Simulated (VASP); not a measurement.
# Nb3P (I4/mmm) in VASP: further runs

The runs below take Nb3P through single point, with PBE.

Program: VASP 6.6.1. These are calculated values, not measurements. Logs are shortened: lines on timing, memory, paths and dates and some standing lists are left out, and cuts for length are marked.

## Step 1: The cell of the first run

Symmetry: I4/mmm, No. 139, tetragonal system. The conventional cell has a = 3.912 Å, b = 3.912 Å, c = 8.739 Å, α = 90.00°, β = 90.00°, γ = 90.00°. Nb (site symmetry 4/mmm) has 4 P at 2.77 Å and 8 Nb at 2.93 Å within 3.6 Å. Within 3.6 Å of Nb (site symmetry -4m2) lie 8 Nb at 2.77 to 2.93 Å and 4 P at 2.93 Å. Within 3.6 Å of P (site symmetry 4/mmm) lie 12 Nb at 2.77 to 2.93 Å.

## Step 2: Single point, PBE

INCAR reads:

```
PREC = Accurate
ENCUT = 520
EDIFF = 1E-6
ISMEAR = 0
SIGMA = 0.1
LREAL = F
LASPH = T
NELM = 100
ALGO = Normal
ISIF = 2
LWAVE = F
LCHARG = F
GGA = PE
NBANDS = 30
```

KPOINTS reads:

```
regular mesh
0
Gamma
  6 6 6
```

POSCAR reads:

```
Nb3P
1.0
   -1.9561676945      1.9561676945      4.3696213437
    1.9561676945     -1.9561676945      4.3696213437
    1.9561676945      1.9561676945     -4.3696213437
Nb P
3 1
Direct
    0.5000000000      0.5000000000      0.0000000000
    0.2500000000      0.7500000000      0.5000000000
    0.7500000000      0.2500000000      0.5000000000
    0.0000000000      0.0000000000      0.0000000000
```

Potentials or basis: VASP PAW PBE potentials, release 64 (Nb_sv, P).

The run is started by

```bash
$ cat potpaw_PBE.64/Nb_sv/POTCAR potpaw_PBE.64/P/POTCAR > POTCAR
$ mpirun -np 1 vasp_std > vasp.out
```

OUTCAR:

```text
PREC = Accurate
   ENCUT = 520
   EDIFF = 1E-6
   ISMEAR = 0
   LREAL = F
   LASPH = T
   NELM = 100
   ISIF = 2
   GGA = PE

 ion  position               nearest neighbor table
   1  0.500  0.500  0.000-   4 2.77   4 2.77   4 2.77   4 2.77   3 2.93   2 2.93   3 2.93   3 2.93
                             2 2.93   2 2.93   3 2.93   2 2.93
   2  0.250  0.750  0.500-   3 2.77   3 2.77   3 2.77   3 2.77   4 2.93   1 2.93   4 2.93   1 2.93
                             4 2.93   4 2.93   1 2.93   1 2.93
   3  0.750  0.250  0.500-   2 2.77   2 2.77   2 2.77   2 2.77   4 2.93   1 2.93   4 2.93   4 2.93
                             1 2.93   1 2.93   4 2.93   1 2.93
   4  0.000  0.000  0.000-   1 2.77   1 2.77   1 2.77   1 2.77   3 2.93   2 2.93   3 2.93   2 2.93
                             3 2.93   3 2.93   2 2.93   2 2.93

  LATTYP: Found a body centered tetragonal cell.
 ALAT       =     3.9123353890
 C/A-ratio  =     2.2337662338

  Lattice vectors:

 A1 = (  -1.9561676945,   1.9561676945,   4.3696213437)
 A2 = (   1.9561676945,  -1.9561676945,   4.3696213437)
 A3 = (   1.9561676945,   1.9561676945,  -4.3696213437)

Analysis of symmetry for initial positions (statically):
=====================================================================
 Subroutine PRICEL returns:
 Original cell was already a primitive cell.

 Routine SETGRP: Setting up the symmetry group for a
 body centered tetragonal supercell.

 Subroutine GETGRP returns: Found 16 space group operations
 (whereof 16 operations were pure point group operations)
 out of a pool of 16 trial point group operations.

The static configuration has the point symmetry D_4h.

Analysis of symmetry for dynamics (positions and initial velocities):
=====================================================================
 Subroutine PRICEL returns:
 Original cell was already a primitive cell.

 Routine SETGRP: Setting up the symmetry group for a
 body centered tetragonal supercell.

 Subroutine GETGRP returns: Found 16 space group operations
 (whereof 16 operations were pure point group operations)
 out of a pool of 16 trial point group operations.

The dynamic configuration has the point symmetry D_4h.

 Subroutine INISYM returns: Found 16 space group operations
 (whereof 16 operations are pure point group operations),
 and found     1 'primitive' translations

----------------------------------------------------------------------------------------

                                     Primitive cell

  volume of cell :      66.8830

  direct lattice vectors                    reciprocal lattice vectors
    -1.956167694  1.956167694  4.369621344     0.000000000  0.255601808  0.114426391
     1.956167694 -1.956167694  4.369621344     0.255601808  0.000000000  0.114426391
     1.956167694  1.956167694 -4.369621344     0.255601808  0.255601808  0.000000000

  length of vectors
     5.171728414  5.171728414  5.171728414     0.280045859  0.280045859  0.361475544

  position of ions in fractional coordinates (direct lattice)
     0.500000000  0.500000000  0.000000000
     0.250000000  0.750000000  0.500000000
     0.750000000  0.250000000  0.500000000
     0.000000000  0.000000000  0.000000000

  ion indices of the primitive-cell ions
   primitive index   ion index
                 1           1
                 2           2
                 3           3
                 4           4

----------------------------------------------------------------------------------------

 KPOINTS: regular mesh

Automatic generation of k-mesh.
 Grid dimensions read from file:
 generate k-points for:    6    6    6

 Generating k-lattice:

  Cartesian coordinates                     Fractional coordinates (reciprocal lattice)
     0.000000000  0.042600301  0.019071065     0.166666667  0.000000000 -0.000000000
     0.042600301  0.000000000  0.019071065     0.000000000  0.166666667 -0.000000000
     0.042600301  0.042600301  0.000000000     0.000000000  0.000000000  0.166666667

  Length of vectors
     0.046674310  0.046674310  0.060245924

  Shift w.r.t. Gamma in fractional coordinates (k-lattice)
     0.000000000  0.000000000  0.000000000

 Subroutine IBZKPT returns following result:
 ===========================================

 Found     30 irreducible k-points:

 Following reciprocal coordinates:
            Coordinates               Weight
  0.000000  0.000000  0.000000      1.000000
  0.166667  0.000000  0.000000      8.000000
  0.333333  0.000000  0.000000      8.000000
  0.500000 -0.000000  0.000000      4.000000
  0.166667  0.166667  0.000000      8.000000
  0.333333  0.166667  0.000000     16.000000
[... 16 lines left out ...]
 -0.333333 -0.333333  0.166667      8.000000
 -0.166667 -0.333333  0.166667      8.000000
 [... further k-points ...]
   k-points           NKPTS =     30   k-points in BZ     NKDIM =     30   number of bands    NBANDS=     30
   number of dos      NEDOS =    301   number of ions     NIONS =      4
   total plane-waves  NPLWV =  64000
   dimension x,y,z NGX =    40 NGY =   40 NGZ =   40
   dimension x,y,z NGXF=    80 NGYF=   80 NGZF=   80
   ions per type =               3   1
   NGX,Y,Z   is equivalent  to a cutoff of  12.86, 12.86, 12.86 a.u.
   NGXF,Y,Z  is equivalent  to a cutoff of  25.72, 25.72, 25.72 a.u.
 SYSTEM =  unknown system
   PREC   = accura    normal or accurate (medium, high low for compatibility)
   ISTART =      0    job   : 0-new  1-cont  2-samecut
   ICHARG =      2    charge: 1-file 2-atom 10-const
   ISPIN  =      1    spin polarized calculation?
   LNONCOLLINEAR =      F non collinear calculations
   LSORBIT =      F    spin-orbit coupling
   LASPH  =      T    aspherical Exc in radial PAW
   ENCUT  =  520.0 eV  38.22 Ry    6.18 a.u.   9.62  9.62  9.62*2*pi/ulx,y,z
   NELM   =    100;   NELMIN=  2; NELMDL= -5     # of ELM steps
   EDIFF  = 0.1E-05   stopping-criterion for ELM
   LREAL  =      F    real-space projection
[... 7 lines left out ...]
   TEBEG  =    0.0;   TEEND  =   0.0 temperature during run
   PSTRESS=    0.0 pullay stress
   NELECT =      44.0000    total number of electrons
   NUPDOWN=      -1.0000    fix difference up-down
   EMIN   =  10.00;   EMAX   =-10.00  energy-range for DOS
   EFERMI =   0.00;   METHOD = LEGACY
   ISMEAR =     0;   SIGMA  =   0.10  broadening in eV -4-tet -1-fermi 0-gaus
   EFERMI_NEDOS =   21; number of points for ismear=-14 and -15
   IALGO  =     38    algorithm
   IMIX   =      4    mixing-type and parameters
     AMIX     =   0.40;   BMIX     =  1.00
     AMIX_MAG =   1.60;   BMIX_MAG =  1.00
  volume/ion in A,a.u.               =      16.72       112.84
  Fermi-wavevector in a.u.,A,eV,Ry     =   1.423816  2.690621 27.582421  2.027251
  Thomas-Fermi vector in A             =   2.544373
   LORBIT       =      0    0 simple, 1 ext, 2 COOP (PROOUT), +10 PAW based schemes
   GGA     = PE    functional components
   LHFCALC =     F    Hartree Fock is set to
   AEXX    =    0.0000 exact exchange contribution
   IVDW    =     0    specifies the selected vdW correction
   LEPSILON=     F    determine dielectric tensor
   LRPA    =     F    only Hartree local field effects (RPA)
 non-spin polarized calculation
 Gauss-broadening in eV      SIGMA  =   0.10
  energy-cutoff  :      520.00
  volume of cell :       66.88
 maximum number of plane-waves:      1814
 NGX is ok and might be reduce to    40
   NGX = 19   NGY = 19   NGZ = 19

 number of electron      43.9999999 magnetization

 Free energy of the ion-electron system (eV)
  ---------------------------------------------------
  ext. energy  EPLUGINS =         0.00000000
  ---------------------------------------------------
  free energy    TOTEN  =       -36.82325220 eV

  energy without entropy =      -36.80687623  energy(sigma->0) =      -36.81506422

 E-fermi :  11.6846     XC(G=0): -12.3846

 val. band max:       11.6840697051   @ k =   0.5000  -0.0000   0.0000
 cond. band min:      11.7148242643   @ k =  -0.1667   0.3333   0.1667
 fundamental gap:      0.0307545592
 Fermi energy:        11.6846057485

 k-point     1 :       0.0000    0.0000    0.0000
  band No.  band energies     occupation
      1     -43.1543      2.00000
      2     -42.9157      2.00000
      3     -42.7715      2.00000
      4     -19.6070      2.00000
      5     -19.5631      2.00000
      6     -19.5631      2.00000
[... 22 lines left out ...]
     29      14.4555      0.00000
     30      14.6258      0.00000

 k-point     2 :       0.1667    0.0000    0.0000
  band No.  band energies     occupation
      1     -43.1306      2.00000
      2     -42.9190      2.00000
      3     -42.7918      2.00000
      4     -19.6130      2.00000
      5     -19.5110      2.00000
      6     -19.4752      2.00000
[... 22 lines left out ...]
     29      15.0487      0.00000
     30      15.6543      0.00000

 k-point     3 :       0.3333    0.0000    0.0000
  band No.  band energies     occupation
      1     -43.0707      2.00000
      2     -42.9247      2.00000
      3     -42.8457      2.00000
      4     -19.5205      2.00000
      5     -19.4546      2.00000
      6     -19.3928      2.00000
[... 22 lines left out ...]
     29      15.3617      0.00000
     30      15.5347      0.00000

 k-point     4 :       0.5000   -0.0000    0.0000
  band No.  band energies     occupation
      1     -43.0254      2.00000
      2     -42.9238      2.00000
      3     -42.8917      2.00000
      4     -19.5174      2.00000
      5     -19.3358      2.00000
      6     -19.3348      2.00000
[... 22 lines left out ...]
     29      15.6058      0.00000
     30      15.6925      0.00000

 k-point     5 :       0.1667    0.1667    0.0000
  band No.  band energies     occupation
      1     -43.1030      2.00000
      2     -42.9286      2.00000
      3     -42.8094      2.00000
      4     -19.6859      2.00000
      5     -19.4871      2.00000
      6     -19.4013      2.00000
[... 22 lines left out ...]
     29      15.0244      0.00000
     30      15.6158      0.00000
[... 526 lines left out ...]
     29      15.1694      0.00000
     30      15.6791      0.00000

 k-point    22 :      -0.1667    0.5000    0.1667
  band No.  band energies     occupation
      1     -43.0410      2.00000
      2     -42.9574      2.00000
      3     -42.8433      2.00000
      4     -19.5212      2.00000
      5     -19.4630      2.00000
      6     -19.4028      2.00000
[... 22 lines left out ...]
     29      15.2410      0.00000
     30      15.3128      0.00000

 k-point    23 :      -0.3333   -0.3333    0.1667
  band No.  band energies     occupation
      1     -43.0694      2.00000
      2     -42.9630      2.00000
      3     -42.8096      2.00000
      4     -19.7014      2.00000
      5     -19.4542      2.00000
      6     -19.4307      2.00000
[... 22 lines left out ...]
     29      15.2557      0.00000
     30      15.7017      0.00000

 k-point    24 :      -0.1667   -0.3333    0.1667
  band No.  band energies     occupation
      1     -43.1052      2.00000
      2     -42.9452      2.00000
      3     -42.7918      2.00000
      4     -19.5924      2.00000
      5     -19.5791      2.00000
      6     -19.4757      2.00000
[... 22 lines left out ...]
     29      15.6251      0.00000
     30      15.8664      0.00000

 [... further k-points ...]

------------------------ aborting loop because EDIFF is reached ----------------------------------------

  FORCE on cell =-STRESS in cart. coord.  units (eV):
  Direction    XX          YY          ZZ          XY          YZ          ZX
  --------------------------------------------------------------------------------------
  -------------------------------------------------------------------------------------
  Total       -1.7479911     -1.7479911      0.6575592      0.0000000      0.0000000      0.0000000
  in kB      -41.8729782    -41.8729782     15.7517737      0.0000000      0.0000000      0.0000000
  external PRESSURE =     -22.6647276 kB  Pullay stress =       0.0000000 kB

 VOLUME and BASIS-vectors are now :
 -----------------------------------------------------------------------------
  energy-cutoff  :      520.00
  volume of cell :       66.88
      direct lattice vectors                 reciprocal lattice vectors
    -1.956167694  1.956167694  4.369621344     0.000000000  0.255601808  0.114426391
     1.956167694 -1.956167694  4.369621344     0.255601808  0.000000000  0.114426391
     1.956167694  1.956167694 -4.369621344     0.255601808  0.255601808  0.000000000

 POSITION                                       TOTAL-FORCE (eV/Angst)
 -----------------------------------------------------------------------------------
      0.00000      0.00000      4.36962        -0.000000      0.000000     -0.000000
      1.95617     -0.00000      2.18481        -0.000000     -0.000000      0.000000
     -0.00000      1.95617      2.18481         0.000000      0.000000      0.000000
      0.00000      0.00000      0.00000        -0.000000      0.000000     -0.000000
 -----------------------------------------------------------------------------------
    total drift:                               -0.000000     -0.000000      0.000000

  FREE ENERGIE OF THE ION-ELECTRON SYSTEM (eV)
  ---------------------------------------------------
  free  energy   TOTEN  =       -36.8232521975 eV

  energy  without entropy=      -36.8068762340  energy(sigma->0) =      -36.81506422
```

Run time: 63 s. Hardware: 1 thread of AMD EPYC 9R45 (Zen 5), shared host; peak memory 0.23 GiB.

What came out:

```yaml
Free_energy: -36.8233 eV
Pressure: -2.3 GPa
Band_gap_on_the_k_mesh: zero (band 22 reaches 11.75 eV, above the bottom of band 23 at 11.56 eV)
```

Stress tensor (GPa, compression positive):
```
-4.19  0.00  0.00
 0.00 -4.19  0.00
 0.00  0.00  1.58
```

Levels at points of the mesh, in eV from the Fermi level:
```tsv
k point	band 18	band 19	band 20	band 21	band 22	band 23	band 24	band 25	band 26	band 27
(0.00, 0.00, 0.00)	-3.03	-1.86	-1.20	-0.40	-0.40	0.03	0.73	1.85	2.25	2.25
(0.50, 0.00, 0.00)	-1.52	-1.43	-0.54	-0.13	0.00	0.08	0.79	1.28	1.44	1.75
(0.50, 0.50, 0.00)	-2.73	-1.76	-0.76	-0.72	0.04	0.75	0.85	1.64	1.76	1.98
(0.50, 0.50, 0.50)	-3.00	-2.61	-2.17	-2.17	-1.55	-0.12	1.21	2.77	2.77	3.97
```

Caveat: the k points lie up to 0.38 Å⁻¹ apart.

## Step 3: Single point, PBE

This run uses another cell than the first one, of 16.51 Å³/atom, 0.988 times its volume.

INCAR reads:

```
ALGO = Normal
EDIFF = 1E-6
ENCUT = 520
GGA = PE
ISIF = 2
ISMEAR = 0
LASPH = True
LCHARG = True
LELF = True
LREAL = False
LVHAR = True
LWAVE = False
NBANDS = 30
NELM = 100
PREC = Accurate
SIGMA = 0.1
```

KPOINTS reads:

```
k-points
0
Gamma
  16 16 16
```

POSCAR reads:

```
Nb3P
1.0
   -1.8951351207      1.8951351207      4.5974344885
    1.8951351207     -1.8951351207      4.5974344885
    1.8951351207      1.8951351207     -4.5974344885
Nb P
3 1
Direct
    0.5000000000      0.5000000000      0.0000000000
    0.2500000000      0.7500000000      0.5000000000
    0.7500000000      0.2500000000      0.5000000000
    0.0000000000      0.0000000000      0.0000000000
```

Potentials or basis: VASP PAW PBE potentials, release 64 (Nb_sv, P).

The run is started by

```bash
$ cat potpaw_PBE.64/Nb_sv/POTCAR potpaw_PBE.64/P/POTCAR > POTCAR
$ mpirun -np 1 vasp_std > vasp.out
```

Wall time 12 min (1 thread of AMD EPYC 9R45 (Zen 5), shared host); peak memory 0.62 GiB.

The run converged. Its results:

* Free energy: -36.9010 eV
* Pressure: -0.3 GPa
* Band gap on the k mesh: zero (band 22 reaches 12.11 eV, above the bottom of band 23 at 11.53 eV)

Levels at points of the mesh, in eV from the Fermi level:
```
           k point  band 18  band 19  band 20  band 21  band 22  band 23  band 24  band 25  band 26  band 27
(0.00, 0.00, 0.00)    -3.04    -2.13    -1.89    -0.21    -0.21    -0.06     0.37     1.82     1.82     1.90
(0.50, 0.00, 0.00)    -1.46    -1.26    -0.62    -0.11     0.20     0.35     0.94     1.18     1.43     2.02
(0.50, 0.50, 0.00)    -2.91    -1.80    -1.13    -0.85     0.00     0.93     1.32     1.93     1.95     2.02
(0.50, 0.50, 0.50)    -2.90    -2.79    -2.08    -1.86    -1.86    -0.17     0.93     3.19     3.19     3.74
```
